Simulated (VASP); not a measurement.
# AlP (F-43m) in VASP: relaxation of cell and atoms with SCAN

Aim: the relaxation of cell and atoms of AlP with SCAN.

All numbers are computed with VASP 6.6.1; they aren't measurements. Logs are shortened: lines on timing, memory, paths and dates and some standing lists are left out, and cuts for length are marked.

## Step 1: The cell of the first run

The structure is cubic, space group F-43m (No. 216). Conventional cell: a = 5.505 Å, b = 5.505 Å, c = 5.505 Å, α = 90.00°, β = 90.00°, γ = 90.00°. P (site symmetry -43m) has 4 Al at 2.38 Å within 3.1 Å. Al (site symmetry -43m) has 4 P at 2.38 Å within 3.1 Å.

## Step 2: Relaxation of cell and atoms, SCAN (20.85 Å³/atom)

The input, POSCAR:

```
AlP
1.0
    0.0000000000      2.7524869036      2.7524869036
    2.7524869036      0.0000000000      2.7524869036
    2.7524869036      2.7524869036      0.0000000000
P Al
1 1
Direct
    0.7500000000      0.7500000000      0.7500000000
    0.0000000000      0.0000000000      0.0000000000
```

The input, INCAR.step1:

```
METAGGA  = SCAN           # meta-GGA
ISMEAR   = 0              # smearing method
SIGMA    = 0.03           # smearing width, eV
LWAVE    = F              # write WAVECAR
LCHARG   = F              # write CHGCAR
NSW      = 80             # ionic steps
PREC     = Accurate       # precision mode
LASPH    = T              # aspherical terms in the spheres
LREAL    = F              # projectors in reciprocal space
ALGO     = Normal         # electronic algorithm
EDIFF    = 1E-7           # SCF threshold, eV
NELM     = 120            # most SCF steps
GGA_COMPAT= F            
IBRION   = 2              # ionic algorithm
ISIF     = 3              # what is computed and relaxed
EDIFFG   = -0.002         # ionic threshold
NELMIN   = 4            
ENCUT    = 680            # plane-wave cutoff, eV
EFERMI   = MIDGAP       
LMIXTAU  = T            
POTIM    = 0.5            # step
```

The input, INCAR.step4:

```
METAGGA  = SCAN           # meta-GGA
ISMEAR   = 0              # smearing method
SIGMA    = 0.03           # smearing width, eV
LWAVE    = F              # write WAVECAR
LCHARG   = F              # write CHGCAR
PREC     = Accurate       # precision mode
LASPH    = T              # aspherical terms in the spheres
LREAL    = F              # projectors in reciprocal space
ALGO     = Normal         # electronic algorithm
EDIFF    = 1E-7           # SCF threshold, eV
NELM     = 120            # most SCF steps
GGA_COMPAT= F            
ISIF     = 2              # what is computed and relaxed
ENCUT    = 680            # plane-wave cutoff, eV
EFERMI   = MIDGAP       
LMIXTAU  = T
```

The input, KPOINTS:

```
Automatic mesh
0
Gamma
  9 9 9
  0 0 0
```

Potentials or basis: VASP PAW PBE potentials, release 64 (P, Al).

Run with:

```sh
$ cat potpaw_PBE.64/P/POTCAR potpaw_PBE.64/Al/POTCAR > POTCAR
$ cp INCAR.step1 INCAR
$ cp POSCAR.step1 POSCAR
$ mpirun -np 1 vasp_std > vasp.out
$ cp CONTCAR POSCAR
$ mpirun -np 1 vasp_std > vasp.out
$ cp CONTCAR POSCAR
$ mpirun -np 1 vasp_std > vasp.out
$ cp CONTCAR POSCAR
$ cp INCAR.step4 INCAR
$ mpirun -np 1 vasp_std > vasp.out
```

OUTCAR:

```text
METAGGA = SCAN
   ISMEAR = 0
   PREC = Accurate
   LASPH = T
   LREAL = F
   EDIFF = 1E-7
   NELM = 120
   ISIF = 2
   ENCUT = 680
   EFERMI = MIDGAP

 ion  position               nearest neighbor table
   1  0.750  0.750  0.750-   2 2.37   2 2.37   2 2.37   2 2.37
   2  0.000  0.000  0.000-   1 2.37   1 2.37   1 2.37   1 2.37

  LATTYP: Found a face centered cubic cell.
 ALAT       =     5.4665217899

  Lattice vectors:

 A1 = (   0.0000000000,   2.7332608949,   2.7332608949)
 A2 = (   2.7332608949,   0.0000000000,   2.7332608949)
 A3 = (   2.7332608949,   2.7332608949,   0.0000000000)

Analysis of symmetry for initial positions (statically):
=====================================================================
 Subroutine PRICEL returns:
 Original cell was already a primitive cell.

 Routine SETGRP: Setting up the symmetry group for a
 face centered cubic supercell.

 Subroutine GETGRP returns: Found 24 space group operations
 (whereof 24 operations were pure point group operations)
 out of a pool of 48 trial point group operations.

The static configuration has the point symmetry T_d .

Analysis of symmetry for dynamics (positions and initial velocities):
=====================================================================
 Subroutine PRICEL returns:
 Original cell was already a primitive cell.

 Routine SETGRP: Setting up the symmetry group for a
 face centered cubic supercell.

 Subroutine GETGRP returns: Found 24 space group operations
 (whereof 24 operations were pure point group operations)
 out of a pool of 48 trial point group operations.

The dynamic configuration has the point symmetry T_d .

 Subroutine INISYM returns: Found 24 space group operations
 (whereof 24 operations are pure point group operations),
 and found     1 'primitive' translations

----------------------------------------------------------------------------------------

                                     Primitive cell

  volume of cell :      40.8388

  direct lattice vectors                    reciprocal lattice vectors
     0.000000000  2.733260895  2.733260895    -0.182931677  0.182931677  0.182931677
     2.733260895  0.000000000  2.733260895     0.182931677 -0.182931677  0.182931677
     2.733260895  2.733260895  0.000000000     0.182931677  0.182931677 -0.182931677

  length of vectors
     3.865414627  3.865414627  3.865414627     0.316846959  0.316846959  0.316846959

  position of ions in fractional coordinates (direct lattice)
     0.750000000  0.750000000  0.750000000
     0.000000000  0.000000000  0.000000000

  ion indices of the primitive-cell ions
   primitive index   ion index
                 1           1
                 2           2

----------------------------------------------------------------------------------------

 KPOINTS: Automatic mesh

Automatic generation of k-mesh.
 Grid dimensions read from file:
 generate k-points for:    9    9    9

 Generating k-lattice:

  Cartesian coordinates                     Fractional coordinates (reciprocal lattice)
    -0.020325742  0.020325742  0.020325742     0.111111111  0.000000000  0.000000000
     0.020325742 -0.020325742  0.020325742     0.000000000  0.111111111  0.000000000
     0.020325742  0.020325742 -0.020325742     0.000000000  0.000000000  0.111111111

  Length of vectors
     0.035205218  0.035205218  0.035205218

  Shift w.r.t. Gamma in fractional coordinates (k-lattice)
     0.000000000  0.000000000  0.000000000

 Subroutine IBZKPT returns following result:
 ===========================================

 Found     35 irreducible k-points:

 Following reciprocal coordinates:
            Coordinates               Weight
  0.000000  0.000000  0.000000      1.000000
  0.111111  0.000000  0.000000      8.000000
  0.222222  0.000000  0.000000      8.000000
  0.333333  0.000000  0.000000      8.000000
  0.444444  0.000000  0.000000      8.000000
  0.111111  0.111111  0.000000      6.000000
[... 16 lines left out ...]
 -0.333333  0.333333  0.000000     12.000000
  0.444444  0.444444  0.000000      6.000000
 [... further k-points ...]
   k-points           NKPTS =     35   k-points in BZ     NKDIM =     35   number of bands    NBANDS=      8
   number of dos      NEDOS =    301   number of ions     NIONS =      2
   total plane-waves  NPLWV =  46656
   dimension x,y,z NGX =    36 NGY =   36 NGZ =   36
   dimension x,y,z NGXF=    72 NGYF=   72 NGZF=   72
   ions per type =               1   1
   NGX,Y,Z   is equivalent  to a cutoff of  15.48, 15.48, 15.48 a.u.
   NGXF,Y,Z  is equivalent  to a cutoff of  30.97, 30.97, 30.97 a.u.
 SYSTEM =  unknown system
   PREC   = accura    normal or accurate (medium, high low for compatibility)
   ISTART =      0    job   : 0-new  1-cont  2-samecut
   ICHARG =      2    charge: 1-file 2-atom 10-const
   ISPIN  =      1    spin polarized calculation?
   LNONCOLLINEAR =      F non collinear calculations
   LSORBIT =      F    spin-orbit coupling
   LASPH  =      T    aspherical Exc in radial PAW
   ENCUT  =  680.0 eV  49.98 Ry    7.07 a.u.   8.22  8.22  8.22*2*pi/ulx,y,z
   NELM   =    120;   NELMIN=  2; NELMDL=  0     # of ELM steps
   EDIFF  = 0.1E-06   stopping-criterion for ELM
   LREAL  =      F    real-space projection
   EDIFFG = 0.1E-05   stopping-criterion for IOM
   NSW    =      0    number of steps for IOM
   IBRION =     -1    ionic relax: 0-MD 1-quasi-New 2-CG
   NFREE  =      0    steps in history (QN), initial steepest desc. (CG)
   ISIF   =      2    stress and relaxation
   ISYM   =      2    0-nonsym 1-usesym 2-fastsym
   POTIM  = 0.5000    time-step for ionic-motion
   TEBEG  =    0.0;   TEEND  =   0.0 temperature during run

   SCALEE = 1.0000    scale energy and forces
   PSTRESS=    0.0 pullay stress
   NELECT =       8.0000    total number of electrons
   NUPDOWN=      -1.0000    fix difference up-down
   EMIN   =  10.00;   EMAX   =-10.00  energy-range for DOS
   EFERMI =   0.00;   METHOD = MIDGAP
   ISMEAR =     0;   SIGMA  =   0.03  broadening in eV -4-tet -1-fermi 0-gaus
   EFERMI_NEDOS =   21; number of points for ismear=-14 and -15
   IALGO  =     38    algorithm
   IMIX   =      4    mixing-type and parameters
     AMIX     =   0.40;   BMIX     =  1.00
     AMIX_MAG =   1.60;   BMIX_MAG =  1.00
  volume/ion in A,a.u.               =      20.42       137.80
  Fermi-wavevector in a.u.,A,eV,Ry     =   0.950781  1.796715 12.299451  0.903984
  Thomas-Fermi vector in A             =   2.079190
   LORBIT       =      0    0 simple, 1 ext, 2 COOP (PROOUT), +10 PAW based schemes
   METAGGA = SCAN    functional components
   LHFCALC =     F    Hartree Fock is set to
   AEXX    =    0.0000 exact exchange contribution
   IVDW    =     0    specifies the selected vdW correction
   LEPSILON=     F    determine dielectric tensor
   LRPA    =     F    only Hartree local field effects (RPA)

   CSHIFT  =0.1000    complex shift for real part using Kramers Kronig

   OMEGAMAX=  -1.0    maximum frequency
 non-spin polarized calculation
 Gauss-broadening in eV      SIGMA  =   0.03
  energy-cutoff  :      680.00
  volume of cell :       40.84
 maximum number of plane-waves:      1657
 NGX is ok and might be reduce to    36
   NGX = 17   NGY = 17   NGZ = 17

 number of electron       8.0000000 magnetization

 Free energy of the ion-electron system (eV)
  ---------------------------------------------------
  ext. energy  EPLUGINS =         0.00000000
  ---------------------------------------------------
  free energy    TOTEN  =       -19.63617828 eV

  energy without entropy =      -19.63617828  energy(sigma->0) =      -19.63617828

 E-fermi :   5.3490     XC(G=0):  -9.6300

 val. band max:        4.3509860099   @ k =   0.0000   0.0000   0.0000
 cond. band min:       6.3469678693   @ k =   0.4444   0.4444   0.0000
 fundamental gap:      1.9959818595
 Fermi energy:         5.3489769396

 k-point     1 :       0.0000    0.0000    0.0000
  band No.  band energies     occupation
      1      -7.6304      2.00000
      2       4.3510      2.00000
      3       4.3510      2.00000
      4       4.3510      2.00000
      5       8.2856      0.00000
      6       9.3142      0.00000
      7       9.3142      0.00000
      8       9.3142      0.00000

 k-point     2 :       0.1111    0.0000    0.0000
  band No.  band energies     occupation
      1      -7.4887      2.00000
      2       3.3440      2.00000
      3       4.2279      2.00000
      4       4.2279      2.00000
      5       8.6177      0.00000
      6       9.5570      0.00000
      7       9.5570      0.00000
      8       9.7719      0.00000

 k-point     3 :       0.2222    0.0000    0.0000
  band No.  band energies     occupation
      1      -7.0838      2.00000
      2       1.5678      2.00000
      3       3.9623      2.00000
      4       3.9623      2.00000
      5       8.2781      0.00000
      6       9.9077      0.00000
      7       9.9077      0.00000
      8      11.4714      0.00000

 k-point     4 :       0.3333    0.0000    0.0000
  band No.  band energies     occupation
      1      -6.5003      2.00000
      2      -0.0777      2.00000
      3       3.7154      2.00000
      4       3.7154      2.00000
      5       7.8898      0.00000
      6       9.8140      0.00000
      7       9.8140      0.00000
      8      12.9393      0.00000

 k-point     5 :       0.4444    0.0000    0.0000
  band No.  band energies     occupation
      1      -5.9849      2.00000
      2      -1.1522      2.00000
      3       3.5764      2.00000
      4       3.5764      2.00000
      5       7.6743      0.00000
      6       9.6050      0.00000
      7       9.6050      0.00000
      8      13.2690      0.00000
[... 177 lines left out ...]
 k-point    22 :      -0.4444    0.3333    0.0000
  band No.  band energies     occupation
      1      -5.3183      2.00000
      2      -0.7762      2.00000
      3       1.1204      2.00000
      4       2.5229      2.00000
      5       7.1112      0.00000
      6       9.4850      0.00000
      7      13.2512      0.00000
      8      13.3067      0.00000

 k-point    23 :      -0.3333    0.3333    0.0000
  band No.  band energies     occupation
      1      -5.3854      2.00000
      2      -0.6479      2.00000
      3       0.7431      2.00000
      4       2.8346      2.00000
      5       7.5663      0.00000
      6      11.2526      0.00000
      7      12.4857      0.00000
      8      12.7659      0.00000

 k-point    24 :       0.4444    0.4444    0.0000
  band No.  band energies     occupation
      1      -5.3458      2.00000
      2      -0.8967      2.00000
      3       2.2213      2.00000
      4       2.2213      2.00000
      5       6.3470      0.00000
      6       7.2770      0.00000
      7      15.4946      0.00000
      8      15.4946      0.00000

 [... further k-points ...]
[... 5 lines left out ...]
  --------------------------------------------------------------------------------------
  -------------------------------------------------------------------------------------
  Total       -0.0017949     -0.0017949     -0.0017949      0.0000000      0.0000000     -0.0000000
  in kB       -0.0704153     -0.0704153     -0.0704153      0.0000000      0.0000000     -0.0000000
  external PRESSURE =      -0.0704153 kB  Pullay stress =       0.0000000 kB

 VOLUME and BASIS-vectors are now :
 -----------------------------------------------------------------------------
  energy-cutoff  :      680.00
  volume of cell :       40.84
      direct lattice vectors                 reciprocal lattice vectors
     0.000000000  2.733260895  2.733260895    -0.182931677  0.182931677  0.182931677
     2.733260895  0.000000000  2.733260895     0.182931677 -0.182931677  0.182931677
     2.733260895  2.733260895  0.000000000     0.182931677  0.182931677 -0.182931677

 POSITION                                       TOTAL-FORCE (eV/Angst)
 -----------------------------------------------------------------------------------
      4.09989      4.09989      4.09989        -0.000000     -0.000000      0.000000
      0.00000      0.00000      0.00000         0.000000      0.000000     -0.000000
 -----------------------------------------------------------------------------------
    total drift:                               -0.000001     -0.000001     -0.000001

  FREE ENERGIE OF THE ION-ELECTRON SYSTEM (eV)
  ---------------------------------------------------
  free  energy   TOTEN  =       -19.6361782784 eV

  energy  without entropy=      -19.6361782784  energy(sigma->0) =      -19.63617828
```

Run time: 19 min. Hardware: 1 thread of AMD EPYC 7R43 (Zen 3), shared host; peak memory 0.19 GiB.

Results:

```yaml
Free_energy: -19.6362 eV
Relaxed_volume: 20.42 Å³/atom
Relaxed_cell: a = 3.865 Å, b = 3.865 Å, c = 3.865 Å, α = 60.00°, β = 60.00°, γ = 60.00°
Space_group_after_relaxing_to_0.1_Å: F-43m (No. 216)
Energy_gained_by_relaxing: 2.6 meV/atom
Ionic_steps: 6
Pressure_after_relaxing: 0.0 GPa
Band_gap_on_the_k_mesh: 2.00 eV (least direct gap 3.93 eV)
```

The path:
```tsv
step	energy change (eV)	largest force (eV/Å)	pressure (GPa)	volume (Å³)
1	0.0000	0.0000	-1.85	41.71
2	-0.0030	0.0000	1.31	40.27
3	-0.0053	0.0000	0.03	40.82
4	-0.0053	0.0000	-0.01	40.84
5	-0.0052	0.0000	-0.01	40.84
6	-0.0052	0.0000	-0.01	40.84
```

Final structure:
```xyz
2
Lattice="0.0000 2.7333 2.7333 2.7333 0.0000 2.7333 2.7333 2.7333 0.0000" Properties=species:S:1:pos:R:3 pbc="T T T"
P     4.0999    4.0999    4.0999
Al    0.0000    0.0000    0.0000
```

Caveat: the PAW data sets were made with another functional, which shifts forces and pressure a little; an odd mesh through Γ misses points on the zone boundary, where band edges can lie.
